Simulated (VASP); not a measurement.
# BaTiO3 in VASP: further runs

The runs below take BaTiO3 through electric field gradients, with PBEsol.

Program: VASP 6.6.1. These are calculated values, not measurements. Logs are shortened: lines on timing, memory, paths and dates and some standing lists are left out, and cuts for length are marked.

### Step 1. The cell of the first run

The structure is tetragonal, space group P4/mmm (No. 123). The conventional cell has a = 4.078 Å, b = 4.078 Å, c = 4.097 Å, α = 90.00°, β = 90.00°, γ = 90.00°. Ba (site symmetry 4/mmm) has 12 O at 2.88 to 2.89 Å and 8 Ti at 3.54 Å within 3.8 Å. Within 2.7 Å of Ti (site symmetry 4/mmm) lie 6 O at 2.04 to 2.05 Å. Within 2.7 Å of O (site symmetry 4/mmm) lie 2 Ti at 2.05 Å. Within 2.7 Å of O (site symmetry mmm) lie 2 Ti at 2.04 Å.

### Step 2. Electric field gradients, PBEsol (13.63 Å³/atom)

INCAR reads:

```
PREC = Accurate
ENCUT = 1000
EDIFF = 1E-8
ISMEAR = -1
SIGMA = 0.03
LREAL = False
LASPH = True
NELM = 120
ALGO = Normal
ISIF = 2
LWAVE = False
LCHARG = False
GGA = PS
LEFG = True
NBANDS = 28
GGA_COMPAT = False
```

KPOINTS reads:

```
regular mesh
0
Gamma
  7 7 7
```

POSCAR reads:

```
BaTiO3
1.0
    4.0782473671      0.0000000000      0.0000000000
    0.0000000000      4.0782473671      0.0000000000
    0.0000000000      0.0000000000      4.0968043205
Ba Ti O
1 1 3
Direct
    0.0000000000      0.0000000000      0.0000000000
    0.5000000000      0.5000000000      0.5000000000
    0.5000000000      0.5000000000      0.0000000000
    0.5000000000      0.0000000000      0.5000000000
    0.0000000000      0.5000000000      0.5000000000
```

Potentials or basis: VASP PAW PBE potentials, release 64 (Ba_sv, Ti_sv, O_h).

On the command line:

```bash
cat potpaw_PBE.64/Ba_sv/POTCAR potpaw_PBE.64/Ti_sv/POTCAR potpaw_PBE.64/O_h/POTCAR > POTCAR
mpirun -np 1 vasp_std > vasp.out
```

OUTCAR:

```text
PREC = Accurate
   ENCUT = 1000
   EDIFF = 1E-8
   ISMEAR = -1
   LREAL = False
   LASPH = True
   NELM = 120
   ISIF = 2
   GGA = PS

 ion  position               nearest neighbor table
   1  0.000  0.000  0.000-   3 2.88   3 2.88   3 2.88   3 2.88   5 2.89   4 2.89   5 2.89   5 2.89
                             5 2.89   4 2.89   4 2.89   4 2.89   2 3.54   2 3.54   2 3.54   2 3.54
   2  0.500  0.500  0.500-   4 2.04   5 2.04   4 2.04   5 2.04   3 2.05   3 2.05   1 3.54   1 3.54
                             1 3.54   1 3.54   1 3.54   1 3.54   1 3.54   1 3.54
   3  0.500  0.500  0.000-   2 2.05   2 2.05   1 2.88   1 2.88   1 2.88   1 2.88
   4  0.500  0.000  0.500-   2 2.04   2 2.04   1 2.89   1 2.89   1 2.89   1 2.89
   5  0.000  0.500  0.500-   2 2.04   2 2.04   1 2.89   1 2.89   1 2.89   1 2.89

  LATTYP: Found a simple tetragonal cell.
 ALAT       =     4.0782473671
 C/A-ratio  =     1.0045502275

  Lattice vectors:

 A1 = (   4.0782473671,   0.0000000000,   0.0000000000)
 A2 = (   0.0000000000,   4.0782473671,   0.0000000000)
 A3 = (   0.0000000000,   0.0000000000,   4.0968043205)

Analysis of symmetry for initial positions (statically):
=====================================================================
 Subroutine PRICEL returns:
 Original cell was already a primitive cell.

 Routine SETGRP: Setting up the symmetry group for a
 simple tetragonal supercell.

 Subroutine GETGRP returns: Found 16 space group operations
 (whereof 16 operations were pure point group operations)
 out of a pool of 16 trial point group operations.

The static configuration has the point symmetry D_4h.

Analysis of symmetry for dynamics (positions and initial velocities):
=====================================================================
 Subroutine PRICEL returns:
 Original cell was already a primitive cell.

 Routine SETGRP: Setting up the symmetry group for a
 simple tetragonal supercell.

 Subroutine GETGRP returns: Found 16 space group operations
 (whereof 16 operations were pure point group operations)
 out of a pool of 16 trial point group operations.

The dynamic configuration has the point symmetry D_4h.

 Subroutine INISYM returns: Found 16 space group operations
 (whereof 16 operations are pure point group operations),
[... 151 lines left out ...]

 val. band max:        3.5123706908   @ k =   0.4286   0.4286   0.4286
 cond. band min:       5.1530107381   @ k =   0.0000   0.0000   0.0000
 fundamental gap:      1.6406400473
 Fermi energy:         4.3397552628

 k-point     1 :       0.0000    0.0000    0.0000
  band No.  band energies     occupation
      1     -53.0494      2.00000
      2     -29.3410      2.00000
      3     -29.3410      2.00000
      4     -29.3403      2.00000
      5     -21.3349      2.00000
      6     -13.0997      2.00000
[... 733 lines left out ...]
     27      11.5810      0.00000
     28      12.0129      0.00000

 [... further k-points ...]

------------------------ aborting loop because EDIFF is reached ----------------------------------------

  FORCE on cell =-STRESS in cart. coord.  units (eV):
  Direction    XX          YY          ZZ          XY          YZ          ZX
  --------------------------------------------------------------------------------------
  -------------------------------------------------------------------------------------
  Total       -4.6403024     -4.6403024     -4.9108146      0.0000000      0.0000000      0.0000000
  in kB     -109.1099911   -109.1099911   -115.4706926      0.0000000      0.0000000      0.0000000
  external PRESSURE =    -111.2302249 kB  Pullay stress =       0.0000000 kB

 VOLUME and BASIS-vectors are now :
 -----------------------------------------------------------------------------
  energy-cutoff  :     1000.00
  volume of cell :       68.14
      direct lattice vectors                 reciprocal lattice vectors
     4.078247367  0.000000000  0.000000000     0.245203370  0.000000000  0.000000000
     0.000000000  4.078247367  0.000000000     0.000000000  0.245203370  0.000000000
     0.000000000  0.000000000  4.096804321     0.000000000  0.000000000  0.244092693

 POSITION                                       TOTAL-FORCE (eV/Angst)
 -----------------------------------------------------------------------------------
      0.00000      0.00000      0.00000         0.000000      0.000000      0.000000
      2.03912      2.03912      2.04840         0.000000      0.000000      0.000000
      2.03912      2.03912      0.00000         0.000000      0.000000      0.000000
      2.03912      0.00000      2.04840         0.000000      0.000000      0.000000
      0.00000      2.03912      2.04840         0.000000      0.000000      0.000000
 -----------------------------------------------------------------------------------
    total drift:                                0.000000     -0.000000     -0.000000

  FREE ENERGIE OF THE ION-ELECTRON SYSTEM (eV)
  ---------------------------------------------------
  free  energy   TOTEN  =       -41.8248370356 eV

  energy  without entropy=      -41.8248370356  energy(sigma->0) =      -41.82483704

 Electric field gradients (V/A^2)
---------------------------------------------------------------------
 ion       V_xx      V_yy      V_zz      V_xy      V_xz      V_yz
---------------------------------------------------------------------
   1      -0.344    -0.344     0.687     0.000     0.000    -0.000
   2      -1.800    -1.800     3.599     0.000     0.000     0.000
   3     -14.731   -14.731    29.461     0.000     0.000     0.000
   4     -14.467    27.437   -12.969     0.000     0.000    -0.000
   5      27.437   -14.467   -12.969     0.000    -0.000    -0.000
---------------------------------------------------------------------

 Electric field gradients after diagonalization (V/A^2)
 (convention: |V_zz| > |V_xx| > |V_yy|)
----------------------------------------------------------------------
 ion       V_xx      V_yy      V_zz     asymmetry (V_yy - V_xx)/ V_zz
----------------------------------------------------------------------
   1      -0.344    -0.344     0.687       0.000
   2      -1.800    -1.800     3.599       0.000
   3     -14.731   -14.731    29.461       0.000
   4     -14.467   -12.969    27.437       0.055
   5     -14.467   -12.969    27.437       0.055
----------------------------------------------------------------------

           NMR quadrupolar parameters

 Cq : quadrupolar parameter    Cq=e*Q*V_zz/h
 eta: asymmetry parameters     (V_yy - V_xx)/ V_zz
 Q  : nuclear electric quadrupole moment in mb (millibarn)
----------------------------------------------------------------------
 ion       Cq(MHz)       eta       Q (mb)
----------------------------------------------------------------------
   1       0.002       0.000       1.000
   2       0.009       0.000       1.000
   3       0.071       0.000       1.000
   4       0.066       0.055       1.000
   5       0.066       0.055       1.000
----------------------------------------------------------------------
```

stdout:

```text
POSCAR found type information on POSCAR BaTiO
 POSCAR found :  3 types and       5 ions
 scaLAPACK will be used
 -----------------------------------------------------------------------------
|                                                                             |
|                                                                             |
|     You enforced a specific xc type in the INCAR file but a different       |
|     I HOPE YOU KNOW WHAT YOU ARE DOING!                                     |
|                                                                             |
 -----------------------------------------------------------------------------

 LDA part: xc-table for (Slater+PW92), standard interpolation
 POSCAR, INCAR and KPOINTS ok, starting setup
 FFT: planning ... GRIDC
 FFT: planning ... GRID_SOFT
 FFT: planning ... GRID
 WAVECAR not read
 entering main loop
ion   1

ion   2

ion   3

ion   4

ion   5
```

It took 2.5 min on 1 thread of Intel Xeon Platinum 8559C (Emerald Rapids), shared host; peak memory 0.39 GiB.

What came out:

* Free energy: -41.8248 eV
* Pressure: -11.1 GPa
* Band gap on the k mesh: 1.64 eV (least direct gap 1.78 eV)
* Largest electric field gradient by atom: Ba +0.7; Ti +3.6; O +29.5, +27.4 (each value once) V/Å²

Electric field gradients, principal values (V/Å²):
```tsv
atom	least	middle	greatest (by size)
1 Ba	-0.344	-0.344	0.687
2 Ti	-1.800	-1.800	3.599
3 O	-14.731	-14.731	29.461
4 O	-12.969	-14.467	27.437
5 O	-12.969	-14.467	27.437
```

Caveat: the cell stands under tension; without QUAD_EFG the Cq values of the log hold for a quadrupole moment of 1 mb, not for the nuclei; the PAW data sets were made with another functional, which shifts forces and pressure a little; spin-orbit coupling is left out, which moves the levels of the heavy elements. A k mesh can miss the band edges.

### Step 3. Electric field gradients, PBEsol (zz strain of +2 %)

INCAR reads:

```
PREC     = Accurate       # precision mode
ENCUT    = 1000           # plane-wave cutoff, eV
EDIFF    = 1E-8           # SCF threshold, eV
ISMEAR   = -1             # smearing method
SIGMA    = 0.03           # smearing width, eV
LREAL    = False          # projectors in reciprocal space
LASPH    = True           # aspherical terms in the spheres
NELM     = 120            # most SCF steps
ALGO     = Normal         # electronic algorithm
ISIF     = 2              # what is computed and relaxed
LWAVE    = False          # write WAVECAR
LCHARG   = False          # write CHGCAR
GGA      = PS             # functional
LEFG     = True         
NBANDS   = 28             # bands
GGA_COMPAT= False
```

KPOINTS is that of step 2.

Edit POSCAR of step 2 so:

```diff
@@ -2,5 +2,5 @@
 1.0
-    4.0782473671      0.0000000000      0.0000000000
-    0.0000000000      4.0782473671      0.0000000000
-    0.0000000000      0.0000000000      4.0968043205
+    3.9998000000      0.0000000000      0.0000000000
+    0.0000000000      3.9998000000      0.0000000000
+    0.0000000000      0.0000000000      4.0983600000
 Ba Ti O
```

Potentials or basis: VASP PAW PBE potentials, release 64 (Ba_sv, Ti_sv, O_h).

On the command line:

```bash
cat potpaw_PBE.64/Ba_sv/POTCAR potpaw_PBE.64/Ti_sv/POTCAR potpaw_PBE.64/O_h/POTCAR > POTCAR
mpirun -np 1 vasp_std > vasp.out
```

OUTCAR:

```text
PREC = Accurate
   ENCUT = 1000
   EDIFF = 1E-8
   ISMEAR = -1
   LREAL = False
   LASPH = True
   NELM = 120
   ISIF = 2
   GGA = PS

 ion  position               nearest neighbor table
   1  0.000  0.000  0.000-   3 2.83   3 2.83   3 2.83   3 2.83   5 2.86   4 2.86   5 2.86   5 2.86
                             5 2.86   4 2.86   4 2.86   4 2.86   2 3.49   2 3.49   2 3.49   2 3.49
   2  0.500  0.500  0.500-   4 2.00   5 2.00   4 2.00   5 2.00   3 2.05   3 2.05   1 3.49   1 3.49
                             1 3.49   1 3.49   1 3.49   1 3.49   1 3.49   1 3.49
   3  0.500  0.500  0.000-   2 2.05   2 2.05   1 2.83   1 2.83   1 2.83   1 2.83
   4  0.500  0.000  0.500-   2 2.00   2 2.00   1 2.86   1 2.86   1 2.86   1 2.86
   5  0.000  0.500  0.500-   2 2.00   2 2.00   1 2.86   1 2.86   1 2.86   1 2.86

  LATTYP: Found a simple tetragonal cell.
 ALAT       =     3.9998000000
 C/A-ratio  =     1.0246412321

  Lattice vectors:

 A1 = (   3.9998000000,   0.0000000000,   0.0000000000)
 A2 = (   0.0000000000,   3.9998000000,   0.0000000000)
 A3 = (   0.0000000000,   0.0000000000,   4.0983600000)

[... 957 lines left out ...]
      1.99990      0.00000      2.04918         0.000000      0.000000      0.000000
      0.00000      1.99990      2.04918         0.000000      0.000000      0.000000
 -----------------------------------------------------------------------------------
    total drift:                                0.000000     -0.000000     -0.000000

  FREE ENERGIE OF THE ION-ELECTRON SYSTEM (eV)
  ---------------------------------------------------
  free  energy   TOTEN  =       -41.9491555540 eV

  energy  without entropy=      -41.9491555540  energy(sigma->0) =      -41.94915555

 Electric field gradients (V/A^2)
---------------------------------------------------------------------
 ion       V_xx      V_yy      V_zz      V_xy      V_xz      V_yz
---------------------------------------------------------------------
   1      -2.471    -2.471     4.943    -0.000     0.000     0.000
   2     -10.133   -10.133    20.267     0.000    -0.000    -0.000
   3     -16.120   -16.120    32.241    -0.000    -0.000    -0.000
   4     -14.615    21.047    -6.432     0.000     0.000    -0.000
   5      21.047   -14.615    -6.432    -0.000     0.000    -0.000
---------------------------------------------------------------------

 Electric field gradients after diagonalization (V/A^2)
 (convention: |V_zz| > |V_xx| > |V_yy|)
----------------------------------------------------------------------
 ion       V_xx      V_yy      V_zz     asymmetry (V_yy - V_xx)/ V_zz
----------------------------------------------------------------------
   1      -2.471    -2.471     4.943       0.000
   2     -10.133   -10.133    20.267       0.000
   3     -16.120   -16.120    32.241       0.000
   4     -14.615    -6.432    21.047       0.389
   5     -14.615    -6.432    21.047       0.389
----------------------------------------------------------------------

           NMR quadrupolar parameters

 Cq : quadrupolar parameter    Cq=e*Q*V_zz/h
 eta: asymmetry parameters     (V_yy - V_xx)/ V_zz
 Q  : nuclear electric quadrupole moment in mb (millibarn)
----------------------------------------------------------------------
 ion       Cq(MHz)       eta       Q (mb)
----------------------------------------------------------------------
   1       0.012       0.000       1.000
   2       0.049       0.000       1.000
   3       0.078       0.000       1.000
   4       0.051       0.389       1.000
   5       0.051       0.389       1.000
----------------------------------------------------------------------
```

It took 3 min on 1 thread of AMD EPYC 7R13 (Zen 3), shared host; peak memory 0.36 GiB.

What came out:

* Free energy: -41.9492 eV
* Pressure: -5.7 GPa
* Band gap on the k mesh: 1.70 eV (least direct gap 1.80 eV)
* Largest electric field gradient by atom: Ba +4.9; Ti +20.3; O +32.2, +21.0 (each value once) V/Å²

Stress tensor (GPa, compression positive):
```
-4.35  0.00  0.00
 0.00 -4.35  0.00
 0.00  0.00 -8.42
```

Levels at points of the mesh, in eV from the valence-band top:
```
           k point  band 16  band 17  band 18  band 19  band 20  band 21  band 22  band 23  band 24  band 25
(0.00, 0.00, 0.00)    -0.99    -0.99    -0.13    -0.10    -0.10     1.70     1.70     1.74     3.75     3.93
```

Electric field gradients, principal values (V/Å²):
```
atom    least   middle  greatest (by size)
1 Ba   -2.471   -2.471               4.943
2 Ti  -10.133  -10.133              20.267
 3 O  -16.120  -16.120              32.241
 4 O   -6.432  -14.615              21.047
 5 O   -6.432  -14.615              21.047
```

Caveat: the cell differs from its parent crystal (zz strain of +2 %); the cell stands under tension; without QUAD_EFG the Cq values of the log hold for a quadrupole moment of 1 mb, not for the nuclei; the PAW data sets were made with another functional, which shifts forces and pressure a little; spin-orbit coupling is left out, which moves the levels of the heavy elements. A k mesh can miss the band edges.

[end of part 1 of 3]
